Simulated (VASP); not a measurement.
# TaN (P-6m2) in VASP: notebook

TaN is run at these levels: LDA; tasks: single point.

Program: VASP 6.6.1. These are calculated values, not measurements. Logs are shortened: lines on timing, memory, paths and dates and some standing lists are left out, and cuts for length are marked.

**1. The cell of the first run**

It takes space group P-6m2 (No. 187, hexagonal). The conventional cell has a = 2.938 Å, b = 2.938 Å, c = 2.883 Å, α = 90.00°, β = 90.00°, γ = 120.00°. Within 3.0 Å of Ta (site symmetry -6m2) lie 6 N at 2.23 Å and 8 Ta at 2.88 to 2.94 Å. N (site symmetry -6m2) has 6 Ta at 2.23 Å and 8 N at 2.88 to 2.94 Å within 3.0 Å.

**2. Single point, LDA**

Input file INCAR:

```
PREC = Accurate
ENCUT = 600
EDIFF = 1E-6
ISMEAR = 0
SIGMA = 0.1
LREAL = F
LASPH = T
NELM = 120
ALGO = Normal
ISIF = 2
LWAVE = F
LCHARG = F
GGA = CA
NBANDS = 15
GGA_COMPAT = F
```

Input file KPOINTS:

```
regular mesh
0
Gamma
  11 11 10
```

Input file POSCAR:

```
TaN
1.0
    2.9380000000      0.0000000000      0.0000000000
   -1.4690000000      2.5443826363      0.0000000000
    0.0000000000      0.0000000000      2.8830000000
Ta N
1 1
Direct
    0.3333330000      0.6666670000      0.5000000000
    0.0000000000      0.0000000000      0.0000000000
```

Potentials or basis: VASP PAW LDA potentials, release 64 (Ta_pv, N).

The run is started by

```
$ cat potpaw_LDA.64/Ta_pv/POTCAR potpaw_LDA.64/N/POTCAR > POTCAR
$ mpirun -np 1 vasp_std > vasp.out
```

OUTCAR:

```text
PREC = Accurate
   ENCUT = 600
   EDIFF = 1E-6
   ISMEAR = 0
   LREAL = F
   LASPH = T
   NELM = 120
   ISIF = 2
   GGA = CA

 ion  position               nearest neighbor table
   1  0.333  0.667  0.500-   2 2.23   2 2.23   2 2.23   2 2.23   2 2.23   2 2.23
   2  0.000  0.000  0.000-   1 2.23   1 2.23   1 2.23   1 2.23   1 2.23   1 2.23

  LATTYP: Found a hexagonal cell.
 ALAT       =     2.9380000000
 C/A-ratio  =     0.9812797822

  Lattice vectors:

 A1 = (   2.9380000000,   0.0000000000,   0.0000000000)
 A2 = (  -1.4690000000,   2.5443826363,   0.0000000000)
 A3 = (   0.0000000000,   0.0000000000,   2.8830000000)

Analysis of symmetry for initial positions (statically):
=====================================================================
 Subroutine PRICEL returns:
 Original cell was already a primitive cell.

 Routine SETGRP: Setting up the symmetry group for a
 hexagonal supercell.

 Subroutine GETGRP returns: Found 12 space group operations
 (whereof 12 operations were pure point group operations)
 out of a pool of 24 trial point group operations.

The static configuration has the point symmetry D_3h.

Analysis of symmetry for dynamics (positions and initial velocities):
=====================================================================
 Subroutine PRICEL returns:
 Original cell was already a primitive cell.

 Routine SETGRP: Setting up the symmetry group for a
 hexagonal supercell.

 Subroutine GETGRP returns: Found 12 space group operations
 (whereof 12 operations were pure point group operations)
 out of a pool of 24 trial point group operations.

The dynamic configuration has the point symmetry D_3h.

 Subroutine INISYM returns: Found 12 space group operations
 (whereof 12 operations are pure point group operations),
 and found     1 'primitive' translations

----------------------------------------------------------------------------------------

                                     Primitive cell

  volume of cell :      21.5516

  direct lattice vectors                    reciprocal lattice vectors
     2.938000000  0.000000000  0.000000000     0.340367597  0.196511324  0.000000000
    -1.469000000  2.544382636  0.000000000     0.000000000  0.393022648  0.000000000
     0.000000000  0.000000000  2.883000000     0.000000000  0.000000000  0.346860909

  length of vectors
     2.938000000  2.938000000  2.883000000     0.393022648  0.393022648  0.346860909

  position of ions in fractional coordinates (direct lattice)
     0.333333000  0.666667000  0.500000000
     0.000000000  0.000000000  0.000000000

  ion indices of the primitive-cell ions
   primitive index   ion index
                 1           1
                 2           2

----------------------------------------------------------------------------------------

 KPOINTS: regular mesh

Automatic generation of k-mesh.
 Grid dimensions read from file:
 generate k-points for:   11   11   10

 Generating k-lattice:

  Cartesian coordinates                     Fractional coordinates (reciprocal lattice)
     0.030942509  0.017864666  0.000000000     0.090909091 -0.000000000  0.000000000
     0.000000000  0.035729332  0.000000000     0.000000000  0.090909091  0.000000000
     0.000000000  0.000000000  0.034686091     0.000000000  0.000000000  0.100000000

  Length of vectors
     0.035729332  0.035729332  0.034686091

  Shift w.r.t. Gamma in fractional coordinates (k-lattice)
     0.000000000  0.000000000  0.000000000

 Subroutine IBZKPT returns following result:
 ===========================================

 Found     96 irreducible k-points:

 Following reciprocal coordinates:
            Coordinates               Weight
  0.000000  0.000000  0.000000      1.000000
  0.090909 -0.000000  0.000000      6.000000
  0.181818  0.000000  0.000000      6.000000
  0.272727 -0.000000  0.000000      6.000000
  0.363636  0.000000  0.000000      6.000000
  0.454545  0.000000  0.000000      6.000000
[... 16 lines left out ...]
  0.090909  0.090909  0.100000     12.000000
  0.181818  0.090909  0.100000     24.000000
 [... further k-points ...]
   k-points           NKPTS =     96   k-points in BZ     NKDIM =     96   number of bands    NBANDS=     15
   number of dos      NEDOS =    301   number of ions     NIONS =      2
   total plane-waves  NPLWV =  13824
   dimension x,y,z NGX =    24 NGY =   24 NGZ =   24
   dimension x,y,z NGXF=    48 NGYF=   48 NGZF=   48
   ions per type =               1   1
   NGX,Y,Z   is equivalent  to a cutoff of  13.58, 13.58, 13.84 a.u.
   NGXF,Y,Z  is equivalent  to a cutoff of  27.16, 27.16, 27.68 a.u.
 SYSTEM =  unknown system
   PREC   = accura    normal or accurate (medium, high low for compatibility)
   ISTART =      0    job   : 0-new  1-cont  2-samecut
   ICHARG =      2    charge: 1-file 2-atom 10-const
   ISPIN  =      1    spin polarized calculation?
   LNONCOLLINEAR =      F non collinear calculations
   LSORBIT =      F    spin-orbit coupling
   LASPH  =      T    aspherical Exc in radial PAW
   ENCUT  =  600.0 eV  44.10 Ry    6.64 a.u.   5.87  5.87  5.76*2*pi/ulx,y,z
   NELM   =    120;   NELMIN=  2; NELMDL= -5     # of ELM steps
   EDIFF  = 0.1E-05   stopping-criterion for ELM
   LREAL  =      F    real-space projection
   EDIFFG = 0.1E-04   stopping-criterion for IOM
   NSW    =      0    number of steps for IOM
   IBRION =     -1    ionic relax: 0-MD 1-quasi-New 2-CG
   NFREE  =      0    steps in history (QN), initial steepest desc. (CG)
   ISIF   =      2    stress and relaxation
   ISYM   =      2    0-nonsym 1-usesym 2-fastsym
   POTIM  = 0.5000    time-step for ionic-motion
   TEBEG  =    0.0;   TEEND  =   0.0 temperature during run
   PSTRESS=    0.0 pullay stress
   NELECT =      16.0000    total number of electrons
   NUPDOWN=      -1.0000    fix difference up-down
   EMIN   =  10.00;   EMAX   =-10.00  energy-range for DOS
   EFERMI =   0.00;   METHOD = LEGACY
   ISMEAR =     0;   SIGMA  =   0.10  broadening in eV -4-tet -1-fermi 0-gaus
   EFERMI_NEDOS =   21; number of points for ismear=-14 and -15
   IALGO  =     38    algorithm
   IMIX   =      4    mixing-type and parameters
     AMIX     =   0.40;   BMIX     =  1.00
     AMIX_MAG =   1.60;   BMIX_MAG =  1.00
  volume/ion in A,a.u.               =      10.78        72.72
  Fermi-wavevector in a.u.,A,eV,Ry     =   1.482365  2.801264 29.897531  2.197407
  Thomas-Fermi vector in A             =   2.596160
   LORBIT       =      0    0 simple, 1 ext, 2 COOP (PROOUT), +10 PAW based schemes
   GGA     = CA    functional components
   LHFCALC =     F    Hartree Fock is set to
   AEXX    =    0.0000 exact exchange contribution
   IVDW    =     0    specifies the selected vdW correction
   LEPSILON=     F    determine dielectric tensor
   LRPA    =     F    only Hartree local field effects (RPA)
 non-spin polarized calculation
 Gauss-broadening in eV      SIGMA  =   0.10
  energy-cutoff  :      600.00
  volume of cell :       21.55
 maximum number of plane-waves:       736
 NGX is ok and might be reduce to    24

 number of electron      16.0000001 magnetization

 Free energy of the ion-electron system (eV)
  ---------------------------------------------------
  ext. energy  EPLUGINS =         0.00000000
  ---------------------------------------------------
  free energy    TOTEN  =       -24.70138368 eV

  energy without entropy =      -24.70118409  energy(sigma->0) =      -24.70128389

 E-fermi :   8.1199     XC(G=0): -13.5826

 val. band max:        8.0737321890   @ k =   0.0000   0.0000   0.4000
 cond. band min:       8.2817951987   @ k =   0.0909  -0.0000   0.5000
 fundamental gap:      0.2080630097
 Fermi energy:         8.1199378971

 k-point     1 :       0.0000    0.0000    0.0000
  band No.  band energies     occupation
      1     -26.5257      2.00000
      2     -26.2587      2.00000
      3     -26.2587      2.00000
      4      -9.4293      2.00000
      5       3.5635      2.00000
      6       3.5635      2.00000
      7       3.9093      2.00000
      8       5.2334      2.00000
      9      10.4743      0.00000
     10      11.6875      0.00000
     11      11.6875      0.00000
     12      12.0369      0.00000
     13      12.0369      0.00000
     14      20.4903      0.00000
     15      21.2911      0.00000

 k-point     2 :       0.0909   -0.0000    0.0000
  band No.  band energies     occupation
      1     -26.5142      2.00000
      2     -26.3492      2.00000
      3     -26.2780      2.00000
      4      -9.2555      2.00000
      5       3.0675      2.00000
      6       3.6947      2.00000
      7       4.1524      2.00000
      8       4.9851      2.00000
      9      11.0510      0.00000
     10      11.3615      0.00000
     11      11.7138      0.00000
     12      11.9496      0.00000
     13      12.2653      0.00000
     14      20.4918      0.00000
     15      21.2468      0.00000

 k-point     3 :       0.1818    0.0000    0.0000
  band No.  band energies     occupation
      1     -26.5854      2.00000
      2     -26.4832      2.00000
      3     -26.3295      2.00000
      4      -8.7838      2.00000
      5       2.0775      2.00000
      6       4.0360      2.00000
      7       4.4000      2.00000
      8       4.6678      2.00000
      9      10.5826      0.00000
     10      11.7240      0.00000
     11      11.8513      0.00000
     12      12.4496      0.00000
     13      12.7411      0.00000
     14      20.4956      0.00000
     15      21.2036      0.00000
[... 343 lines left out ...]
 k-point    23 :       0.0909    0.0909    0.1000
  band No.  band energies     occupation
      1     -26.5902      2.00000
      2     -26.4931      2.00000
      3     -26.3107      2.00000
      4      -8.7561      2.00000
      5       2.5012      2.00000
      6       3.3891      2.00000
      7       3.9689      2.00000
      8       5.4903      2.00000
      9      10.2853      0.00000
     10      10.7575      0.00000
     11      11.9885      0.00000
     12      12.8388      0.00000
     13      13.1835      0.00000
     14      20.4918      0.00000
     15      21.0926      0.00000

 k-point    24 :       0.1818    0.0909    0.1000
  band No.  band energies     occupation
      1     -26.7489      2.00000
      2     -26.5449      2.00000
      3     -26.3829      2.00000
      4      -8.2448      2.00000
      5       1.5938      2.00000
      6       3.2945      2.00000
      7       4.1912      2.00000
      8       5.5265      2.00000
      9       9.9259      0.00000
     10      10.9973      0.00000
     11      12.4477      0.00000
     12      13.0079      0.00000
     13      14.2230      0.00000
     14      20.4945      0.00000
     15      21.0122      0.00000

 [... further k-points ...]

------------------------ aborting loop because EDIFF is reached ----------------------------------------

  FORCE on cell =-STRESS in cart. coord.  units (eV):
  Direction    XX          YY          ZZ          XY          YZ          ZX
  --------------------------------------------------------------------------------------
  -------------------------------------------------------------------------------------
  Total       -1.2571725     -1.2571725     -1.4615748      0.0000000     -0.0000000      0.0000000
  in kB      -93.4601742    -93.4601742   -108.6557608      0.0000000     -0.0000000      0.0000000
  external PRESSURE =     -98.5253697 kB  Pullay stress =       0.0000000 kB

 VOLUME and BASIS-vectors are now :
 -----------------------------------------------------------------------------
  energy-cutoff  :      600.00
  volume of cell :       21.55
      direct lattice vectors                 reciprocal lattice vectors
     2.938000000  0.000000000  0.000000000     0.340367597  0.196511324  0.000000000
    -1.469000000  2.544382636  0.000000000     0.000000000  0.393022648  0.000000000
     0.000000000  0.000000000  2.883000000     0.000000000  0.000000000  0.346860909

 POSITION                                       TOTAL-FORCE (eV/Angst)
 -----------------------------------------------------------------------------------
     -0.00000      1.69626      1.44150        -0.000000      0.000000      0.000000
      0.00000      0.00000      0.00000         0.000000     -0.000000      0.000000
 -----------------------------------------------------------------------------------
    total drift:                                0.000306     -0.000177      0.000000

  FREE ENERGIE OF THE ION-ELECTRON SYSTEM (eV)
  ---------------------------------------------------
  free  energy   TOTEN  =       -24.7013836806 eV

  energy  without entropy=      -24.7011840943  energy(sigma->0) =      -24.70128389
```

It took 28 s on 1 thread of Intel Xeon 8481C, shared host; peak memory 0.16 GiB.

What came out:

```yaml
Free_energy: -24.7014 eV
Pressure: -9.9 GPa
Band_gap_on_the_k_mesh: zero (bands 8 and 9 overlap by 0.49 eV)
```

Stress tensor (GPa, compression positive):
```
 -9.35   0.00   0.00
  0.00  -9.35   0.00
  0.00   0.00 -10.87
```

Caveat: the cell stands under tension; spin-orbit coupling is left out, which moves the levels of the heavy elements.

**3. Single point, LDA**

Input file INCAR:

```
SYSTEM = TaN
PREC = Accurate ; ENCUT = 600
EDIFF = 1E-6 ; ISMEAR = 0
SIGMA = 0.1 ; LREAL = .FALSE.
LASPH = .TRUE. ; NELM = 120
ALGO = Normal ; ISIF = 2
LWAVE = .FALSE. ; LCHARG = .FALSE.
NBANDS = 15 ; GGA_COMPAT = .FALSE.
```

Input file KPOINTS:

```
regular mesh
0
G
  11 11 10
  0 0 0
```

POSCAR is that of step 2.

Potentials or basis: VASP PAW LDA potentials, release 64 (Ta_pv, N).

The run is started by

```
$ cat potpaw_LDA.64/Ta_pv/POTCAR potpaw_LDA.64/N/POTCAR > POTCAR
$ mpirun -np 1 vasp_std > vasp.out
```

It took 17 s on 1 thread of Intel Xeon 8481C, shared host; peak memory 0.16 GiB.

Results (log left out):

```
Free energy            : -24.7014 eV
Pressure               : -9.9 GPa
Band gap on the k mesh : zero (bands 8 and 9 overlap by 0.49 eV)
```

Stress tensor (GPa, compression positive):
```
 -9.35   0.00   0.00
  0.00  -9.35   0.00
  0.00   0.00 -10.87
```

Levels at points of the mesh, in eV from the Fermi level:
| k point | band 6 | band 7 | band 8 | band 9 | band 10 | band 11 |
| --- | --- | --- | --- | --- | --- | --- |
| (0.00, 0.00, 0.00) | -4.56 | -4.21 | -2.89 | 2.35 | 3.57 | 3.57 |
| (0.00, 0.00, 0.50) | -3.75 | -3.75 | -0.13 | -0.13 | 2.42 | 3.26 |

Caveat: the cell stands under tension; spin-orbit coupling is left out, which moves the levels of the heavy elements.

The gap in the log of VASP goes by the Fermi energy; the results here count the filled bands.